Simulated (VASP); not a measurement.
# TaC in VASP: single point with PBE

Aim: the single point of TaC with PBE.

Everything below comes from runs of VASP 6.6.1. Logs are shortened: lines on timing, memory, paths and dates and some standing lists are left out, and cuts for length are marked.

**1. The cell of the first run**

The cell holds a slab with vacuum, 6 atoms: a = 3.165 Å, b = 3.165 Å, c = 21.874 Å, α = 90.00°, β = 90.00°, γ = 90.00°.

**2. Single point, PBE**

File INCAR:

```
ALGO = Normal
DIPOL = 0.5 0.5 0.374
EDIFF = 1E-6
ENCUT = 520
GGA = PE
GGA_COMPAT = False
IDIPOL = 3
ISIF = 2
ISMEAR = 1
LASPH = True
LCHARG = False
LDIPOL = True
LREAL = False
LWAVE = False
NBANDS = 32
NELM = 120
NELMDL = -8
PREC = Accurate
SIGMA = 0.1
```

File KPOINTS:

```
k-points
0
Gamma
  10 10 1
```

File POSCAR:

```
TaC
1.0
    3.1646185120      0.0000000000      0.0000000000
    0.0000000000      3.1646185120      0.0000000000
    0.0000000000      0.0000000000     21.8744253820
Ta C
3 3
Direct
    0.0000000000      0.0000000000      0.2742929195
    0.5000000000      0.5000000000      0.3751609404
    0.0000000000      0.0000000000      0.4749279443
    0.5000000000      0.5000000000      0.2742929195
    0.0000000000      0.0000000000      0.3715418989
    0.5000000000      0.5000000000      0.4739771735
```

Potentials or basis: VASP PAW PBE potentials, release 64 (Ta_pv, C).

Launch:

```bash
$ cat potpaw_PBE.64/Ta_pv/POTCAR potpaw_PBE.64/C/POTCAR > POTCAR
$ mpirun -np 1 vasp_std > vasp.out
```

OUTCAR:

```text
EDIFF = 1E-6
   ENCUT = 520
   GGA = PE
   ISIF = 2
   ISMEAR = 1
   LASPH = True
   LREAL = False
   NELM = 120
   NELMDL = -8
   PREC = Accurate

 ion  position               nearest neighbor table
   1  0.000  0.000  0.274-   5 2.13   4 2.24   4 2.24   4 2.24   4 2.24   2 3.14   2 3.14   2 3.14
                             2 3.14
   2  0.500  0.500  0.375-   6 2.16   4 2.21   5 2.24   5 2.24   5 2.24   5 2.24   3 3.13   3 3.13
                             3 3.13   3 3.13   1 3.14   1 3.14   1 3.14   1 3.14
   3  0.000  0.000  0.475-   6 2.24   6 2.24   6 2.24   6 2.24   5 2.26   2 3.13   2 3.13   2 3.13
                             2 3.13
   4  0.500  0.500  0.274-   2 2.21   1 2.24   1 2.24   1 2.24   1 2.24
   5  0.000  0.000  0.372-   1 2.13   2 2.24   2 2.24   2 2.24   2 2.24   3 2.26
   6  0.500  0.500  0.474-   2 2.16   3 2.24   3 2.24   3 2.24   3 2.24

  LATTYP: Found a simple tetragonal cell.
 ALAT       =     3.1646185120
 C/A-ratio  =     6.9121839802

  Lattice vectors:

 A1 = (   3.1646185120,   0.0000000000,   0.0000000000)
 A2 = (   0.0000000000,   3.1646185120,   0.0000000000)
 A3 = (   0.0000000000,   0.0000000000,  21.8744253820)

Analysis of symmetry for initial positions (statically):
=====================================================================
 Subroutine PRICEL returns:
 Original cell was already a primitive cell.

 Routine SETGRP: Setting up the symmetry group for a
 simple tetragonal supercell.

 Subroutine GETGRP returns: Found  8 space group operations
 (whereof  8 operations were pure point group operations)
 out of a pool of 16 trial point group operations.

The static configuration has the point symmetry C_4v.

Analysis of symmetry for dynamics (positions and initial velocities):
=====================================================================
 Subroutine PRICEL returns:
 Original cell was already a primitive cell.

 Routine SETGRP: Setting up the symmetry group for a
 simple tetragonal supercell.

 Subroutine GETGRP returns: Found  8 space group operations
 (whereof  8 operations were pure point group operations)
 out of a pool of 16 trial point group operations.

The dynamic configuration has the point symmetry C_4v.

 Subroutine INISYM returns: Found  8 space group operations
 (whereof  8 operations are pure point group operations),
 and found     1 'primitive' translations

----------------------------------------------------------------------------------------

                                     Primitive cell

  volume of cell :     219.0682
[... 105 lines left out ...]
   NUPDOWN=      -1.0000    fix difference up-down
   EMIN   =  10.00;   EMAX   =-10.00  energy-range for DOS
   EFERMI =   0.00;   METHOD = LEGACY
   ISMEAR =     1;   SIGMA  =   0.10  broadening in eV -4-tet -1-fermi 0-gaus
   EFERMI_NEDOS =   21; number of points for ismear=-14 and -15
   IALGO  =     38    algorithm
   IMIX   =      4    mixing-type and parameters
     AMIX     =   0.40;   BMIX     =  1.00
     AMIX_MAG =   1.60;   BMIX_MAG =  1.00
  volume/ion in A,a.u.               =      36.51       246.39
  Fermi-wavevector in a.u.,A,eV,Ry     =   0.965945  1.825372 12.694921  0.933050
  Thomas-Fermi vector in A             =   2.095705
   LORBIT       =      0    0 simple, 1 ext, 2 COOP (PROOUT), +10 PAW based schemes
   GGA     = PE    functional components
   LHFCALC =     F    Hartree Fock is set to
   AEXX    =    0.0000 exact exchange contribution
   IVDW    =     0    specifies the selected vdW correction
   LEPSILON=     F    determine dielectric tensor
   LRPA    =     F    only Hartree local field effects (RPA)
 non-spin polarized calculation
 Methfessel and Paxton  Order N= 1 SIGMA  =   0.10
  energy-cutoff  :      520.00
  volume of cell :      219.07
 maximum number of plane-waves:      5984
 NGX is ok and might be reduce to    24
   NGX = 11   NGY = 11   NGZ = 81

 dipolmoment           0.000000      0.000000     -0.296172 electrons x Angstroem

 number of electron      44.9999993 magnetization

 dipolmoment           0.000000      0.000000      0.001682 electrons x Angstroem

 Free energy of the ion-electron system (eV)
  ---------------------------------------------------
  ext. energy  EPLUGINS =         0.00000000
  ---------------------------------------------------
  free energy    TOTEN  =       -64.13966319 eV

  energy without entropy =      -64.13953433  energy(sigma->0) =      -64.13962024

 E-fermi :   0.1692     XC(G=0):  -4.9919

 val. band max:        0.1305376418   @ k =   0.2000   0.1000   0.0000
 cond. band min:       0.2142295302   @ k =   0.3000   0.0000   0.0000
 fundamental gap:      0.0836918884
 Fermi energy:         0.1691969980

 k-point     1 :       0.0000    0.0000    0.0000
  band No.  band energies     occupation
      1     -35.6944      2.00000
      2     -35.5807      2.00000
      3     -35.2699      2.00000
      4     -35.2699      2.00000
      5     -35.1708      2.00000
      6     -35.1708      2.00000
[... 724 lines left out ...]
     31       4.2115      0.00000
     32       4.2227      0.00000

------------------------ aborting loop because EDIFF is reached ----------------------------------------

 vacuum level on the upper side and lower side of the slab       (xc-potential included)        -0.141        -0.180

  FORCE on cell =-STRESS in cart. coord.  units (eV):
  Direction    XX          YY          ZZ          XY          YZ          ZX
  --------------------------------------------------------------------------------------
  -------------------------------------------------------------------------------------
  Total       -5.1435970     -5.1435970     -1.2199569      0.0000000     -0.0000000      0.0000000
  in kB      -37.6182110    -37.6182110     -8.9222770      0.0000000     -0.0000000      0.0000000
  external PRESSURE =     -28.0528996 kB  Pullay stress =       0.0000000 kB

 VOLUME and BASIS-vectors are now :
 -----------------------------------------------------------------------------
  energy-cutoff  :      520.00
  volume of cell :      219.07
      direct lattice vectors                 reciprocal lattice vectors
     3.164618512  0.000000000  0.000000000     0.315993854  0.000000000  0.000000000
     0.000000000  3.164618512  0.000000000     0.000000000  0.315993854  0.000000000
     0.000000000  0.000000000 21.874425382     0.000000000  0.000000000  0.045715487

 POSITION                                       TOTAL-FORCE (eV/Angst)
 -----------------------------------------------------------------------------------
      0.00000      0.00000      6.00000         0.000000     -0.000000      1.716493
      1.58231      1.58231      8.20643         0.000000     -0.000000     -0.389141
      0.00000      0.00000     10.38878         0.000000     -0.000000     -2.281175
      1.58231      1.58231      6.00000         0.000000      0.000000     -1.661409
      0.00000      0.00000      8.12727         0.000000     -0.000000      0.778215
      1.58231      1.58231     10.36798         0.000000      0.000000      1.837018
 -----------------------------------------------------------------------------------
    total drift:                                0.000000     -0.000000     -0.000200

  FREE ENERGIE OF THE ION-ELECTRON SYSTEM (eV)
  ---------------------------------------------------
  free  energy   TOTEN  =       -64.1396631911 eV

  energy  without entropy=      -64.1395343274  energy(sigma->0) =      -64.13962024

 vacuum level on the upper side and lower side of the slab         3.618         3.580
```

OSZICAR:

```text
N       E                     dE             d eps       ncg     rms          rms(c)
DAV:   1     0.317491072107E+03    0.31749E+03   -0.23793E+04  1680   0.119E+03
DAV:   2    -0.539798848075E+02   -0.37147E+03   -0.36037E+03  1672   0.315E+02
DAV:   3    -0.758223934903E+02   -0.21843E+02   -0.21320E+02  1728   0.697E+01
[... 22 lines left out ...]
DAV:  26    -0.641396547070E+02   -0.28251E-05   -0.51071E-07  1208   0.223E-03    0.425E-04
DAV:  27    -0.641396570856E+02   -0.23786E-05   -0.23631E-07  1152   0.114E-03    0.272E-04
DAV:  28    -0.641396607270E+02   -0.36414E-05   -0.23615E-07  1096   0.876E-04    0.215E-04
DAV:  29    -0.641396624330E+02   -0.17061E-05   -0.52122E-08   984   0.388E-04    0.141E-04
DAV:  30    -0.641396631911E+02   -0.75809E-06   -0.22493E-08   984   0.350E-04
   1 F= -.64139663E+02 E0= -.64139620E+02  d E =-.128864E-03
```

stdout:

```text
POSCAR found type information on POSCAR TaC
 POSCAR found :  2 types and       6 ions
 scaLAPACK will be used
 LDA part: xc-table for (Slater+PW92), standard interpolation
 POSCAR, INCAR and KPOINTS ok, starting setup
 FFT: planning ... GRIDC
 FFT: planning ... GRID_SOFT
 FFT: planning ... GRID
 WAVECAR not read
 entering main loop
```

Wall time 8 min (1 thread of Intel Xeon 8259CL, shared host); peak memory 0.37 GiB.

Results:

- Free energy: -64.1397 eV
- Largest force: 2.281 eV/Å
- Band gap on the k mesh: zero (an odd number of electrons rules out a gap without spin polarisation)

Forces on the atoms (eV/Å):
```
Ta   0.000  0.000  1.716
Ta   0.000  0.000 -0.389
Ta   0.000  0.000 -2.281
C    0.000  0.000 -1.661
C    0.000  0.000  0.778
C    0.000  0.000  1.837
```

Levels at points of the mesh, in eV from the Fermi level:
```csv
k point,band 20,band 21,band 22,band 23,band 24,band 25
"(0.00, 0.00, 0.00)",-2.12,-2.12,-1.78,-0.58,-0.58,-0.51
"(0.50, 0.00, 0.00)",-4.59,-4.28,0.67,1.02,1.26,1.89
"(0.50, 0.50, 0.00)",-2.50,-1.91,-1.91,-1.09,0.51,0.51
```

Caveat: spin-orbit coupling is left out, which moves the levels of the heavy elements; an odd number of electrons without spin polarisation forces a metal; a magnetic or distorted state may lie lower.

The gap in the log of VASP goes by the Fermi energy; the results here count the filled bands.